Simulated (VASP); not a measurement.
# Bi (Pm-3m) in VASP: single point with PBEsol

Aim: the single point of Bi with PBEsol.

All numbers are computed with VASP 6.6.1; they aren't measurements. Logs are shortened: lines on timing, memory, paths and dates and some standing lists are left out, and cuts for length are marked.

## Step 1: The cell of the first run

It takes space group Pm-3m (No. 221, cubic). Conventional cell: a = 4.893 Å, b = 4.893 Å, c = 4.893 Å, α = 90.00°, β = 90.00°, γ = 90.00°.

This isn't the form of Bi at room conditions, which is rhombohedral.

## Step 2: Single point, PBEsol

INCAR

```
SYSTEM = Bi
PREC     = Accurate       ! precision mode
ENCUT    = 500            ! plane-wave cutoff, eV
EDIFF    = 1E-6           ! SCF threshold, eV
ISMEAR   = 1              ! smearing method
SIGMA    = 0.15           ! smearing width, eV
LREAL    = .FALSE.        ! projectors in reciprocal space
LASPH    = .TRUE.         ! aspherical terms in the spheres
NELM     = 120            ! most SCF steps
ALGO     = Normal         ! electronic algorithm
ISIF     = 2              ! what is computed and relaxed
LWAVE    = .FALSE.        ! write WAVECAR
LCHARG   = .TRUE.         ! write CHGCAR
GGA      = PS             ! functional
LELF     = .TRUE.         ! ELF
LVHAR    = .TRUE.       
NBANDS   = 14             ! bands
GGA_COMPAT= .FALSE.
```

KPOINTS

```
Automatic mesh
0
G
  5 5 5
  0 0 0
```

POSCAR

```
Bi
1.0
    4.8927450000      0.0000000000      0.0000000000
    0.0000000000      4.8927450000      0.0000000000
    0.0000000000      0.0000000000      4.8927450000
Bi
1
Direct
    0.0000000000      0.0000000000      0.0000000000
```

Potentials or basis: VASP PAW PBE potentials, release 64 (Bi_d).

Run with:

```console
cat potpaw_PBE.64/Bi_d/POTCAR > POTCAR
mpirun -np 1 vasp_std > vasp.out
```

OUTCAR:

```text
SYSTEM = Bi
   PREC = Accurate
   ENCUT = 500
   EDIFF = 1E-6
   ISMEAR = 1
   LREAL = .FALSE.
   LASPH = .TRUE.
   NELM = 120
   ISIF = 2
   GGA = PS

 ion  position               nearest neighbor table
   1  0.000  0.000  0.000-

  LATTYP: Found a simple cubic cell.
 ALAT       =     4.8927450000

  Lattice vectors:

 A1 = (   4.8927450000,   0.0000000000,   0.0000000000)
 A2 = (   0.0000000000,   4.8927450000,   0.0000000000)
 A3 = (   0.0000000000,   0.0000000000,   4.8927450000)

Analysis of symmetry for initial positions (statically):
=====================================================================
 Subroutine PRICEL returns:
 Original cell was already a primitive cell.

 Routine SETGRP: Setting up the symmetry group for a
 simple cubic supercell.

 Subroutine GETGRP returns: Found 48 space group operations
 (whereof 48 operations were pure point group operations)
 out of a pool of 48 trial point group operations.

The static configuration has the point symmetry O_h .

Analysis of symmetry for dynamics (positions and initial velocities):
=====================================================================
 Subroutine PRICEL returns:
 Original cell was already a primitive cell.

 Routine SETGRP: Setting up the symmetry group for a
 simple cubic supercell.

 Subroutine GETGRP returns: Found 48 space group operations
 (whereof 48 operations were pure point group operations)
 out of a pool of 48 trial point group operations.

The dynamic configuration has the point symmetry O_h .

 Subroutine INISYM returns: Found 48 space group operations
 (whereof 48 operations are pure point group operations),
 and found     1 'primitive' translations

----------------------------------------------------------------------------------------

                                     Primitive cell

  volume of cell :     117.1272

  direct lattice vectors                    reciprocal lattice vectors
     4.892745000  0.000000000  0.000000000     0.204384246  0.000000000  0.000000000
     0.000000000  4.892745000  0.000000000     0.000000000  0.204384246  0.000000000
     0.000000000  0.000000000  4.892745000     0.000000000  0.000000000  0.204384246

  length of vectors
     4.892745000  4.892745000  4.892745000     0.204384246  0.204384246  0.204384246

  position of ions in fractional coordinates (direct lattice)
     0.000000000  0.000000000  0.000000000

  ion indices of the primitive-cell ions
   primitive index   ion index
                 1           1

----------------------------------------------------------------------------------------

 KPOINTS: Automatic mesh

Automatic generation of k-mesh.
 Grid dimensions read from file:
 generate k-points for:    5    5    5

 Generating k-lattice:

  Cartesian coordinates                     Fractional coordinates (reciprocal lattice)
     0.040876849  0.000000000  0.000000000     0.200000000  0.000000000  0.000000000
     0.000000000  0.040876849  0.000000000     0.000000000  0.200000000  0.000000000
     0.000000000  0.000000000  0.040876849     0.000000000  0.000000000  0.200000000

  Length of vectors
     0.040876849  0.040876849  0.040876849

  Shift w.r.t. Gamma in fractional coordinates (k-lattice)
     0.000000000  0.000000000  0.000000000

 Subroutine IBZKPT returns following result:
 ===========================================

 Found     10 irreducible k-points:

 Following reciprocal coordinates:
            Coordinates               Weight
  0.000000  0.000000  0.000000      1.000000
  0.200000  0.000000  0.000000      6.000000
  0.400000  0.000000  0.000000      6.000000
  0.200000  0.200000  0.000000     12.000000
  0.400000  0.200000  0.000000     24.000000
  0.400000  0.400000  0.000000     12.000000
  0.200000  0.200000  0.200000      8.000000
  0.400000  0.200000  0.200000     24.000000
  0.400000  0.400000  0.200000     24.000000
  0.400000  0.400000  0.400000      8.000000
   k-points           NKPTS =     10   k-points in BZ     NKDIM =     10   number of bands    NBANDS=     14
   number of dos      NEDOS =    301   number of ions     NIONS =      1
   total plane-waves  NPLWV =  46656
   dimension x,y,z NGX =    36 NGY =   36 NGZ =   36
   dimension x,y,z NGXF=    72 NGYF=   72 NGZF=   72
   ions per type =               1
   NGX,Y,Z   is equivalent  to a cutoff of  12.23, 12.23, 12.23 a.u.
   NGXF,Y,Z  is equivalent  to a cutoff of  24.46, 24.46, 24.46 a.u.
 SYSTEM =  Bi
   PREC   = accura    normal or accurate (medium, high low for compatibility)
   ISTART =      0    job   : 0-new  1-cont  2-samecut
   ICHARG =      2    charge: 1-file 2-atom 10-const
   ISPIN  =      1    spin polarized calculation?
   LNONCOLLINEAR =      F non collinear calculations
   LSORBIT =      F    spin-orbit coupling
   LASPH  =      T    aspherical Exc in radial PAW
   ENCUT  =  500.0 eV  36.75 Ry    6.06 a.u.   8.92  8.92  8.92*2*pi/ulx,y,z
   NELM   =    120;   NELMIN=  2; NELMDL= -5     # of ELM steps
   EDIFF  = 0.1E-05   stopping-criterion for ELM
   LREAL  =      F    real-space projection
   EDIFFG = 0.1E-04   stopping-criterion for IOM
   NSW    =      0    number of steps for IOM
   IBRION =     -1    ionic relax: 0-MD 1-quasi-New 2-CG
   NFREE  =      0    steps in history (QN), initial steepest desc. (CG)
   ISIF   =      2    stress and relaxation
   ISYM   =      2    0-nonsym 1-usesym 2-fastsym
   POTIM  = 0.5000    time-step for ionic-motion
   TEBEG  =    0.0;   TEEND  =   0.0 temperature during run
   PSTRESS=    0.0 pullay stress
   NELECT =      15.0000    total number of electrons
   NUPDOWN=      -1.0000    fix difference up-down
   EMIN   =  10.00;   EMAX   =-10.00  energy-range for DOS
   EFERMI =   0.00;   METHOD = LEGACY
   ISMEAR =     1;   SIGMA  =   0.15  broadening in eV -4-tet -1-fermi 0-gaus
   EFERMI_NEDOS =   21; number of points for ismear=-14 and -15
   IALGO  =     38    algorithm
   IMIX   =      4    mixing-type and parameters
     AMIX     =   0.40;   BMIX     =  1.00
     AMIX_MAG =   1.60;   BMIX_MAG =  1.00
  volume/ion in A,a.u.               =     117.13       790.41
  Fermi-wavevector in a.u.,A,eV,Ry     =   0.825188  1.559378  9.264676  0.680934
  Thomas-Fermi vector in A             =   1.937003
   LORBIT       =      0    0 simple, 1 ext, 2 COOP (PROOUT), +10 PAW based schemes
   GGA     = PS    functional components
   LHFCALC =     F    Hartree Fock is set to
   AEXX    =    0.0000 exact exchange contribution
   IVDW    =     0    specifies the selected vdW correction
   LEPSILON=     F    determine dielectric tensor
   LRPA    =     F    only Hartree local field effects (RPA)
 non-spin polarized calculation
 Methfessel and Paxton  Order N= 1 SIGMA  =   0.15
  energy-cutoff  :      500.00
  volume of cell :      117.13
 maximum number of plane-waves:      2995
 NGX is ok and might be reduce to    36

 number of electron      14.9999994 magnetization

 Free energy of the ion-electron system (eV)
  ---------------------------------------------------
  ext. energy  EPLUGINS =         0.00000000
  ---------------------------------------------------
  free energy    TOTEN  =        -1.29600331 eV

  energy without entropy =       -1.29403152  energy(sigma->0) =       -1.29534605

 E-fermi :  -1.5241     XC(G=0):  -5.2075

 val. band max:       -1.6564531489   @ k =   0.2000   0.2000   0.2000
 cond. band min:      -1.5142981002   @ k =   0.2000   0.2000   0.0000
 fundamental gap:      0.1421550487
 Fermi energy:        -1.5241423537

 k-point     1 :       0.0000    0.0000    0.0000
  band No.  band energies     occupation
      1     -24.3253      2.00000
      2     -24.3253      2.00000
      3     -24.3253      2.00000
      4     -24.3244      2.00000
      5     -24.3244      2.00000
      6     -11.7685      2.00000
      7      -1.0188     -0.00002
      8      -1.0188     -0.00002
      9      -1.0188     -0.00002
     10       1.3713     -0.00000
     11       4.2456      0.00000
     12       4.2456      0.00000
     13       8.4171      0.00000
     14       8.4171      0.00000

 k-point     2 :       0.2000    0.0000    0.0000
  band No.  band energies     occupation
      1     -24.3255      2.00000
      2     -24.3255      2.00000
      3     -24.3253      2.00000
      4     -24.3244      2.00000
      5     -24.3235      2.00000
      6     -11.7396      2.00000
      7      -1.6818      2.05926
      8      -0.9607     -0.00000
      9      -0.9607     -0.00000
     10       1.9695      0.00000
     11       4.4307      0.00000
     12       4.8979      0.00000
     13       7.2464      0.00000
     14       7.3261      0.00000

 k-point     3 :       0.4000    0.0000    0.0000
  band No.  band energies     occupation
      1     -24.3258      2.00000
      2     -24.3258      2.00000
      3     -24.3252      2.00000
      4     -24.3244      2.00000
      5     -24.3221      2.00000
      6     -11.6915      2.00000
      7      -2.3957      2.00000
      8      -0.8614     -0.00000
      9      -0.8614     -0.00000
     10       2.7506      0.00000
     11       4.7716      0.00000
     12       4.8577      0.00000
     13       6.4005      0.00000
     14       6.4005      0.00000

 k-point     4 :       0.2000    0.2000    0.0000
  band No.  band energies     occupation
      1     -24.3257      2.00000
      2     -24.3255      2.00000
      3     -24.3255      2.00000
      4     -24.3240      2.00000
      5     -24.3231      2.00000
      6     -11.7111      2.00000
      7      -1.6764      2.05323
      8      -1.5143      0.88918
      9      -0.9043     -0.00000
     10       2.5587      0.00000
     11       4.6826      0.00000
     12       5.3010      0.00000
     13       5.9285      0.00000
     14       7.2587      0.00000

 k-point     5 :       0.4000    0.2000    0.0000
  band No.  band energies     occupation
      1     -24.3260      2.00000
      2     -24.3258      2.00000
      3     -24.3255      2.00000
      4     -24.3238      2.00000
      5     -24.3218      2.00000
      6     -11.6638      2.00000
      7      -2.3032      2.00000
      8      -1.4493      0.26079
      9      -0.8080     -0.00000
     10       3.3220      0.00000
     11       4.0646      0.00000
     12       5.5532      0.00000
     13       6.1259      0.00000
     14       6.5815      0.00000

 k-point     6 :       0.4000    0.4000    0.0000
  band No.  band energies     occupation
      1     -24.3263      2.00000
      2     -24.3258      2.00000
      3     -24.3257      2.00000
      4     -24.3232      2.00000
      5     -24.3209      2.00000
      6     -11.6178      2.00000
      7      -2.1530      2.00000
      8      -2.1117      2.00000
      9      -0.7173     -0.00000
     10       2.9840      0.00000
     11       4.2408      0.00000
     12       6.2518      0.00000
     13       6.3818      0.00000
     14       6.9480      0.00000

 k-point     7 :       0.2000    0.2000    0.2000
  band No.  band energies     occupation
      1     -24.3257      2.00000
      2     -24.3257      2.00000
      3     -24.3257      2.00000
      4     -24.3231      2.00000
      5     -24.3231      2.00000
      6     -11.6831      2.00000
      7      -1.6565      2.01634
      8      -1.4433      0.21874
      9      -1.4433      0.21874
     10       3.1274      0.00000
     11       5.2616      0.00000
     12       5.2616      0.00000
     13       5.6237      0.00000
     14       6.4490      0.00000

 k-point     8 :       0.4000    0.2000    0.2000
  band No.  band energies     occupation
      1     -24.3260      2.00000
      2     -24.3260      2.00000
      3     -24.3256      2.00000
      4     -24.3230      2.00000
      5     -24.3216      2.00000
      6     -11.6365      2.00000
      7      -2.2141      2.00000
      8      -1.4327      0.15139
      9      -1.3196     -0.06605
     10       3.6358      0.00000
     11       4.5140      0.00000
     12       4.8254      0.00000
     13       6.1253      0.00000
     14       6.4298      0.00000

 k-point     9 :       0.4000    0.4000    0.2000
  band No.  band energies     occupation
      1     -24.3263      2.00000
      2     -24.3260      2.00000
      3     -24.3259      2.00000
      4     -24.3223      2.00000
      5     -24.3209      2.00000
      6     -11.5912      2.00000
      7      -2.0702      2.00000
      8      -2.0305      2.00002
      9      -1.2516     -0.02759
     10       3.1789      0.00000
     11       4.6572      0.00000
     12       4.9251      0.00000
     13       5.7678      0.00000
     14       7.3252      0.00000

 k-point    10 :       0.4000    0.4000    0.4000
  band No.  band energies     occupation
      1     -24.3263      2.00000
      2     -24.3263      2.00000
      3     -24.3263      2.00000
      4     -24.3209      2.00000
      5     -24.3209      2.00000
      6     -11.5471      2.00000
      7      -1.9341      2.00077
      8      -1.8867      2.00332
      9      -1.8867      2.00332
     10       3.5321      0.00000
     11       3.9182      0.00000
     12       3.9182      0.00000
     13       5.9096      0.00000
     14       7.9303      0.00000

------------------------ aborting loop because EDIFF is reached ----------------------------------------

  FORCE on cell =-STRESS in cart. coord.  units (eV):
  Direction    XX          YY          ZZ          XY          YZ          ZX
  --------------------------------------------------------------------------------------
  -------------------------------------------------------------------------------------
  Total       -2.1107918     -2.1107918     -2.1107918     -0.0000000      0.0000000     -0.0000000
  in kB      -28.8734200    -28.8734200    -28.8734200     -0.0000000      0.0000000     -0.0000000
  external PRESSURE =     -28.8734200 kB  Pullay stress =       0.0000000 kB

 VOLUME and BASIS-vectors are now :
 -----------------------------------------------------------------------------
  energy-cutoff  :      500.00
  volume of cell :      117.13
      direct lattice vectors                 reciprocal lattice vectors
     4.892745000  0.000000000  0.000000000     0.204384246  0.000000000  0.000000000
     0.000000000  4.892745000  0.000000000     0.000000000  0.204384246  0.000000000
     0.000000000  0.000000000  4.892745000     0.000000000  0.000000000  0.204384246

 POSITION                                       TOTAL-FORCE (eV/Angst)
 -----------------------------------------------------------------------------------
      0.00000      0.00000      0.00000         0.000000      0.000000      0.000000
 -----------------------------------------------------------------------------------
    total drift:                                0.000000     -0.000000     -0.000000

  FREE ENERGIE OF THE ION-ELECTRON SYSTEM (eV)
  ---------------------------------------------------
  free  energy   TOTEN  =        -1.2960033119 eV

  energy  without entropy=       -1.2940315228  energy(sigma->0) =       -1.29534605
```

It took 11 s on 1 thread of Intel Xeon Platinum 8259CL at 2.50GHz (Skylake/Cascade Lake), shared host; peak memory 0.19 GiB.

Results:

- Free energy: -1.2960 eV
- Pressure: -2.9 GPa
- Band gap on the k mesh: zero (an odd number of electrons rules out a gap without spin polarisation)

Caveat: the PAW data sets were made with another functional, which shifts forces and pressure a little; spin-orbit coupling is left out, which moves the levels of the heavy elements.

The gap in the log of VASP goes by the Fermi energy; the results here count the filled bands.